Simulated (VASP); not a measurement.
# Al5Si3C3N5 (P1) in VASP: single point with r2SCAN

Aim: the single point of Al5Si3C3N5 with r2SCAN.

All numbers are computed with VASP 6.6.1; they aren't measurements. Logs are shortened: lines on timing, memory, paths and dates and some standing lists are left out, and cuts for length are marked.

### 1 The cell of the first run

The typed cell holds 96 atoms: a = 9.275 Å, b = 10.960 Å, c = 10.122 Å, α = 90.00°, β = 90.00°, γ = 90.00°.

### 2 Single point, r2SCAN

POSCAR

```
Al5Si3C3N5
1.0
    9.2746620000      0.0000000000      0.0000000000
    0.0000000000     10.9595550000      0.0000000000
    0.0000000000      0.0000000000     10.1220580000
Si Al N C
18 30 30 18
Direct
    0.1671400000      0.0714080000      0.2548190000
    0.5006720000      0.0781760000      0.2475450000
    0.5003980000      0.0796820000      0.7467190000
    0.0021620000      0.8321220000      0.7612940000
    0.8300840000      0.0779410000      0.2438850000
    0.8372670000      0.0804010000      0.7497700000
    0.3325690000      0.8311930000      0.7568670000
    0.6641270000      0.8301310000      0.2250440000
    0.6714050000      0.8401410000      0.7391750000
    0.0015990000      0.1701760000      0.4996930000
    0.0075270000      0.1643370000      0.0011140000
    0.3340910000      0.1680470000      0.4984360000
    0.6689330000      0.1607700000      0.4962850000
    0.6661990000      0.1695370000      0.9972830000
    0.5292460000      0.9132950000      0.5033410000
    0.5033630000      0.9205100000      0.9906150000
    0.7985600000      0.9140920000      0.4954140000
    0.8321750000      0.9198460000      0.9910960000
    0.1679010000      0.0843220000      0.7573470000
    0.9985590000      0.3479380000      0.2466740000
    0.0001430000      0.3307860000      0.7546000000
    0.3307250000      0.3415020000      0.2497240000
    0.3338370000      0.3505020000      0.7571960000
    0.1665130000      0.5886420000      0.2496370000
    0.1651470000      0.5910180000      0.7608380000
    0.9940880000      0.8298160000      0.2610760000
    0.6685850000      0.3329130000      0.2498920000
    0.6647780000      0.3510830000      0.7451510000
    0.5003550000      0.5837770000      0.2455810000
    0.5002360000      0.5916100000      0.7534860000
    0.3372300000      0.8308430000      0.2617620000
    0.8344200000      0.5824390000      0.2454110000
    0.8338150000      0.5910710000      0.7470560000
    0.3285590000      0.1657790000      0.0023470000
    0.1635610000      0.4182390000      0.4988270000
    0.1673470000      0.4243590000      0.0019350000
    0.9956890000      0.6658750000      0.5030670000
    0.9958240000      0.6624130000      0.0096860000
    0.4996350000      0.4150740000      0.4870720000
    0.5005960000      0.4185610000      0.0013680000
    0.3383280000      0.6665460000      0.5034310000
    0.3374730000      0.6610710000      0.0114090000
    0.1638990000      0.9140710000      0.5102270000
    0.1666760000      0.9119130000      0.0097150000
    0.8353520000      0.4131770000      0.4952170000
    0.8302170000      0.4183000000      0.9917110000
    0.6651860000      0.6520360000      0.4963610000
    0.6682070000      0.6564970000      0.9950160000
    0.0021930000      0.1308080000      0.1833650000
    0.3307150000      0.1340520000      0.1937740000
    0.3449490000      0.1399870000      0.6750870000
    0.1672230000      0.4236160000      0.1934940000
    0.0007490000      0.6786170000      0.1955320000
    0.0050600000      0.6918940000      0.6915800000
    0.6666960000      0.1289070000      0.6796990000
    0.3344440000      0.6786530000      0.1982880000
    0.3306430000      0.6892580000      0.6910620000
    0.1667570000      0.9172640000      0.2032260000
    0.1685450000      0.9100950000      0.7065560000
    0.6654900000      0.6839430000      0.1811140000
    0.5041080000      0.9190360000      0.1724750000
    0.4917910000      0.9205280000      0.7009150000
    0.8260840000      0.9174430000      0.1733180000
    0.8447140000      0.9202540000      0.7205400000
    0.1686470000      0.0775220000      0.4354470000
    0.1590920000      0.0741240000      0.9482750000
    0.5008420000      0.0715990000      0.4332390000
    0.5060030000      0.0739270000      0.9285340000
    0.1695500000      0.5968640000      0.4390440000
    0.9781220000      0.8504760000      0.4500060000
    0.9915450000      0.8468500000      0.9401990000
    0.8293040000      0.0716540000      0.4251330000
    0.8344000000      0.0779420000      0.9378130000
    0.4954540000      0.5885030000      0.4322280000
    0.3528320000      0.8474490000      0.4515960000
    0.3445180000      0.8508150000      0.9347300000
    0.6602490000      0.8440110000      0.3927270000
    0.6671330000      0.8577120000      0.9321450000
    0.9932420000      0.1497910000      0.6793550000
    0.1618760000      0.4283360000      0.6878450000
    0.6644920000      0.1452990000      0.1799250000
    0.5004700000      0.4172070000      0.1942660000
    0.4957200000      0.4297030000      0.6766000000
    0.8308260000      0.4179990000      0.1819980000
    0.8411060000      0.4234990000      0.6863700000
    0.6636960000      0.6928930000      0.6822460000
    0.0039110000      0.3146640000      0.4321160000
    0.0046370000      0.3144730000      0.9494720000
    0.3287180000      0.3156710000      0.4390700000
    0.3304890000      0.3231760000      0.9433880000
    0.1667370000      0.5974160000      0.9486600000
    0.6672220000      0.3097010000      0.4444870000
    0.6638630000      0.3133890000      0.9299110000
    0.4983270000      0.5884230000      0.9406240000
    0.8351350000      0.5834950000      0.4344020000
    0.8365700000      0.5892500000      0.9351030000
```

INCAR.step1

```
SYSTEM = Al5Si3C3N5
PREC = Accurate
ENCUT = 520
ISMEAR = -1
SIGMA = 0.05
LREAL = Auto
LASPH = .True.
NELM = 60
NBANDS = 246
GGA = PE
ALGO = Normal
EDIFF = 1E-4
LWAVE = .True.
LCHARG = .False.
```

INCAR.step2

```
SYSTEM = Al5Si3C3N5
PREC = Accurate
ENCUT = 520
EDIFF = 1E-6
ISMEAR = -1
SIGMA = 0.05
LREAL = Auto
LASPH = .True.
NELM = 60
ALGO = Normal
ISIF = 2
LWAVE = .False.
LCHARG = .True.
METAGGA = R2SCAN
LMIXTAU = .True.
LELF = .True.
LVHAR = .True.
NBANDS = 246
ISTART = 1
```

KPOINTS

```
regular mesh
0
Gamma
  1 1 1
  0 0 0
```

Potentials or basis: VASP PAW PBE potentials, release 64 (Si, Al, N, C).

Command:

```sh
$ cat potpaw_PBE.64/Si/POTCAR potpaw_PBE.64/Al/POTCAR potpaw_PBE.64/N/POTCAR potpaw_PBE.64/C/POTCAR > POTCAR
$ cp INCAR.step1 INCAR
$ mpirun -np 1 vasp_gam > vasp.out
$ cp INCAR.step2 INCAR
$ mpirun -np 1 vasp_gam > vasp.out
```

OUTCAR:

```text
SYSTEM = Al5Si3C3N5
   PREC = Accurate
   ENCUT = 520
   EDIFF = 1E-6
   ISMEAR = -1
   LREAL = Auto
   LASPH = .True.
   NELM = 60
   ISIF = 2
   METAGGA = R2SCAN
   ISTART = 1

 ion  position               nearest neighbor table
   1  0.167  0.071  0.255-  58 1.77  50 1.78  49 1.81  65 1.83  44 3.03  31 3.07   2 3.10  26 3.10
                            12 3.10  43 3.11  10 3.11   5 3.13  11 3.13  34 3.14
   2  0.501  0.078  0.248-  50 1.78  81 1.82  67 1.88  61 1.90   5 3.06   1 3.10  13 3.10  34 3.10
                            31 3.11   8 3.12  16 3.12  14 3.13  12 3.13  27 3.20
   3  0.500  0.080  0.747-  51 1.74  55 1.77  62 1.81  68 1.84  16 3.02   9 3.07  15 3.08  19 3.09
                            12 3.10  13 3.11   6 3.12  14 3.13   7 3.14  34 3.18
   4  0.002  0.832  0.761-  54 1.69  64 1.80  71 1.82  59 1.85  18 2.97  25 3.04   7 3.06  44 3.07
                            33 3.07   9 3.08  43 3.08   6 3.12  38 3.13  19 3.16  37 3.19
   5  0.830  0.078  0.244-  49 1.81  81 1.82  72 1.84  63 1.90   2 3.06  14 3.09  18 3.09  13 3.10
                            11 3.11  26 3.12   8 3.13   1 3.13  17 3.13  27 3.17
   6  0.837  0.080  0.750-  64 1.78  79 1.78  55 1.81  73 1.90  18 3.01   9 3.05  19 3.07  10 3.11
                            14 3.12   4 3.12   3 3.12  13 3.13  11 3.13  21 3.13
   7  0.333  0.831  0.757-  57 1.69  76 1.82  59 1.82  62 1.86  16 3.01  30 3.05  25 3.06   4 3.06
                            43 3.08  44 3.11  41 3.14   3 3.14  19 3.17  42 3.18
   8  0.664  0.830  0.225-  60 1.66  77 1.70  61 1.85  63 1.86  16 2.97  18 3.00  48 3.01  31 3.05
                            26 3.08  29 3.10   2 3.12   5 3.13  17 3.14  32 3.15
   9  0.671  0.840  0.739-  86 1.72  64 1.84  62 1.92  78 1.96  15 2.84  17 2.85   6 3.05   3 3.07
[... 23 lines left out ...]
  21  0.000  0.331  0.755-  85 1.92  80 1.96  88 1.98  79 2.13  46 3.03  11 3.09  23 3.10  19 3.12
                            36 3.12  28 3.12  10 3.12   6 3.13  35 3.15  45 3.17  25 3.24  33 3.24
  22  0.331  0.342  0.250-  52 1.85  82 1.87  89 1.94  50 2.34  39 2.98  36 3.07  35 3.08  20 3.08
                            40 3.08  29 3.09  24 3.11  27 3.13  12 3.15  34 3.16
  23  0.334  0.351  0.757-  90 1.91  83 1.92  80 1.94  51 2.45  40 3.01  36 3.03  30 3.06  25 3.07
                            28 3.07  21 3.10  35 3.14  34 3.20  39 3.22  19 3.30
  24  0.167  0.589  0.250-  52 1.90  53 1.91  56 1.92  69 1.92  42 2.99  38 3.01  20 3.06  32 3.08
                            36 3.09  26 3.09  31 3.09  29 3.10  22 3.11  37 3.13  35 3.14  41 3.14
  25  0.165  0.591  0.761-  91 1.90  80 1.93  54 1.98  57 2.00   4 3.04  36 3.05   7 3.06  23 3.07
                            38 3.07  33 3.08  42 3.09  30 3.11  37 3.15  41 3.17  21 3.24  35 3.26
  26  0.994  0.830  0.261-  53 1.79  70 1.93  58 1.96  63 2.03  37 3.04   8 3.08  24 3.09  32 3.09
                             1 3.10  43 3.11   5 3.12  17 3.13  38 3.14  44 3.14  31 3.18
  27  0.669  0.333  0.250-  82 1.90  84 1.90  92 1.99  81 2.18  39 3.00  45 3.05  20 3.06  40 3.10
                            14 3.12  13 3.13  22 3.13  32 3.14  46 3.15  29 3.16   5 3.17   2 3.20
  28  0.665  0.351  0.745-  85 1.91  93 1.92  83 1.92  55 2.52  46 3.02  30 3.05  45 3.06  33 3.06
                            23 3.07  40 3.10  39 3.11  21 3.12  14 3.24
  29  0.500  0.584  0.246-  74 1.89  82 1.90  56 1.92  60 1.99  42 2.94  47 3.06  40 3.06  39 3.06
                            48 3.08  22 3.09  24 3.10  32 3.10   8 3.10  31 3.11  41 3.15  27 3.16
  30  0.500  0.592  0.753-  94 1.89  83 1.94  57 2.00  86 2.01  48 2.98  28 3.05   7 3.05  41 3.06
                            23 3.06  47 3.09  33 3.09  25 3.11  42 3.11  40 3.15   9 3.16  39 3.32
[... 390 lines left out ...]
   LHFCALC =     F    Hartree Fock is set to
   AEXX    =    0.0000 exact exchange contribution
   IVDW    =     0    specifies the selected vdW correction
   LEPSILON=     F    determine dielectric tensor
   LRPA    =     F    only Hartree local field effects (RPA)
 non-spin polarized calculation
  energy-cutoff  :      520.00
  volume of cell :     1028.87
 maximum number of plane-waves:     13860
 NGX is ok and might be reduce to    70

 number of electron     383.9999999 magnetization

 Free energy of the ion-electron system (eV)
  ---------------------------------------------------
  ext. energy  EPLUGINS =         0.00000000
  ---------------------------------------------------
  free energy    TOTEN  =      -877.21248697 eV

  energy without entropy =     -877.18131425  energy(sigma->0) =     -877.19690061

 E-fermi :   9.0489     XC(G=0): -11.4870

 val. band max:        8.8847034180   @ k =   0.0000   0.0000   0.0000
 cond. band min:       9.2130047441   @ k =   0.0000   0.0000   0.0000
 fundamental gap:      0.3283013261
 Fermi energy:         9.0488938692

 k-point     1 :       0.0000    0.0000    0.0000
  band No.  band energies     occupation
      1     -12.8119      2.00000
      2     -11.9936      2.00000
      3     -11.9086      2.00000
      4     -11.6741      2.00000
      5     -11.4210      2.00000
      6     -11.2182      2.00000
[... 196 lines left out ...]
    203      10.7307      0.00000
    204      10.9645      0.00000
 [bands above 204 left out]

------------------------ aborting loop because EDIFF is reached ----------------------------------------

  FORCE on cell =-STRESS in cart. coord.  units (eV):
  Direction    XX          YY          ZZ          XY          YZ          ZX
  --------------------------------------------------------------------------------------
  -------------------------------------------------------------------------------------
  Total       -1.3389135    -11.9118904     -9.1039197      0.5641021      6.6646706      1.2087127
  in kB       -2.0849866    -18.5494670    -14.1768312      0.8784326     10.3783769      1.8822349
  external PRESSURE =     -11.6037616 kB  Pullay stress =       0.0000000 kB

 VOLUME and BASIS-vectors are now :
 -----------------------------------------------------------------------------
  energy-cutoff  :      520.00
  volume of cell :     1028.87
      direct lattice vectors                 reciprocal lattice vectors
     9.274662000  0.000000000  0.000000000     0.107820641  0.000000000  0.000000000
     0.000000000 10.959555000  0.000000000     0.000000000  0.091244581  0.000000000
     0.000000000  0.000000000 10.122058000     0.000000000  0.000000000  0.098794139

 POSITION                                       TOTAL-FORCE (eV/Angst)
 -----------------------------------------------------------------------------------
      1.55017      0.78260      2.57929         0.047582     -0.021645     -0.105215
      4.64356      0.85677      2.50566        -0.032786      0.131978     -0.141305
      4.64102      0.87328      7.55833         0.011807     -0.080022     -0.161992
      0.02005      9.11969      7.70586        -0.001924     -0.077033     -0.070063
      7.69875      0.85420      2.46862        -0.026120      0.084993     -0.114056
      7.76537      0.88116      7.58922         0.069955     -0.047947     -0.147138
[... 88 lines left out ...]
      7.74559      6.39485      4.39704        -0.039165      0.223160      0.117332
      7.75890      6.45792      9.46517        -0.117036      0.209650      0.068192
 -----------------------------------------------------------------------------------
    total drift:                                0.044105      0.054424     -0.031531

  FREE ENERGIE OF THE ION-ELECTRON SYSTEM (eV)
  ---------------------------------------------------
  free  energy   TOTEN  =      -877.2124869671 eV

  energy  without entropy=     -877.1813142503  energy(sigma->0) =     -877.19690061
```

It took 24 min on 1 thread of Intel Xeon Platinum 8259CL at 2.50GHz (Skylake/Cascade Lake), shared host; peak memory 1.1 GiB.

What came out:

```yaml
Free_energy: -877.2125 eV
Pressure: -1.2 GPa
Largest_force: 0.350 eV/Å
```

Forces in eV/Å, atoms in the order of the input:
```
Si   0.048 -0.022 -0.105
Si  -0.033  0.132 -0.141
Si   0.012 -0.080 -0.162
Si  -0.002 -0.077 -0.070
Si  -0.026  0.085 -0.114
Si   0.070 -0.048 -0.147
Si  -0.029 -0.074 -0.075
Si   0.031 -0.191  0.224
Si   0.012 -0.311 -0.161
Si   0.038  0.284 -0.008
Si   0.067  0.261 -0.099
Si  -0.075  0.263 -0.070
Si  -0.023  0.282 -0.142
Si  -0.018  0.325 -0.012
Si   0.066  0.003 -0.232
Si  -0.030 -0.018 -0.093
Si  -0.053 -0.045 -0.262
Si   0.020 -0.038 -0.024
Al  -0.070 -0.029 -0.070
Al  -0.108  0.257 -0.025
Al   0.014  0.176  0.011
Al   0.147  0.238  0.029
Al  -0.010  0.188  0.102
Al  -0.004  0.036 -0.019
Al  -0.042 -0.042 -0.022
Al   0.028 -0.081 -0.088
Al   0.067  0.252 -0.069
Al   0.090  0.146  0.116
Al  -0.045 -0.114  0.005
Al   0.029  0.053  0.011
Al  -0.031 -0.054 -0.096
Al   0.031 -0.151  0.122
Al   0.002 -0.005  0.012
Al  -0.077  0.138 -0.062
Al   0.048 -0.167  0.033
Al   0.062 -0.182 -0.016
Al  -0.143 -0.170 -0.070
Al   0.008 -0.174 -0.036
Al  -0.007 -0.093 -0.005
Al  -0.057 -0.123  0.123
Al   0.005 -0.143 -0.072
Al  -0.021 -0.204 -0.057
Al  -0.006  0.050 -0.043
Al  -0.028  0.064 -0.088
Al   0.028  0.059 -0.017
Al   0.138 -0.089  0.249
Al   0.122 -0.187 -0.003
Al   0.005 -0.249 -0.023
N    0.036 -0.212  0.079
N   -0.030 -0.212  0.081
N    0.103 -0.198  0.084
N   -0.039 -0.113  0.088
N    0.017  0.016 -0.012
N    0.028  0.129  0.087
N   -0.072 -0.184  0.150
N    0.017  0.010  0.005
N   -0.001  0.148  0.063
N    0.010  0.057  0.062
N    0.001 -0.076  0.017
N   -0.037  0.269 -0.030
N   -0.004 -0.048 -0.029
N    0.007  0.053  0.080
N   -0.020 -0.001 -0.003
N   -0.020  0.015  0.016
N    0.038 -0.058  0.008
N    0.058  0.016  0.004
N    0.072 -0.041 -0.007
N   -0.035 -0.129  0.005
N    0.030  0.186  0.045
N    0.100  0.066 -0.024
N   -0.049  0.134 -0.010
N   -0.117 -0.047  0.040
N    0.010 -0.167  0.002
N    0.004  0.173  0.110
N   -0.069  0.002  0.001
N    0.036  0.151 -0.018
N    0.014  0.132 -0.106
N    0.012  0.226  0.088
C   -0.021 -0.180  0.025
C    0.001 -0.041  0.042
C    0.026 -0.191  0.045
C   -0.152 -0.058  0.018
C    0.075 -0.077  0.097
C    0.073 -0.097  0.069
C   -0.172 -0.035  0.013
C   -0.048  0.194 -0.009
C   -0.026 -0.108  0.060
C   -0.113 -0.228 -0.009
C    0.032 -0.131  0.058
C    0.030  0.055 -0.002
C    0.047  0.162  0.090
C   -0.022 -0.163  0.076
C    0.008 -0.139  0.042
C    0.074  0.173  0.080
C   -0.039  0.223  0.117
C   -0.117  0.210  0.068
```

Stress tensor (GPa, compression positive):
```
-0.21  0.09  0.19
 0.09 -1.85  1.04
 0.19  1.04 -1.42
```

Levels at points of the mesh, in eV from the Fermi level:
```csv
k point,band 190,band 191,band 192,band 193,band 194,band 195
"(0.00, 0.00, 0.00)",-0.62,-0.49,-0.16,0.16,0.69,0.81
```

Caveat: the k points lie up to 0.68 Å⁻¹ apart; the PAW data sets were made with another functional, which shifts forces and pressure a little.
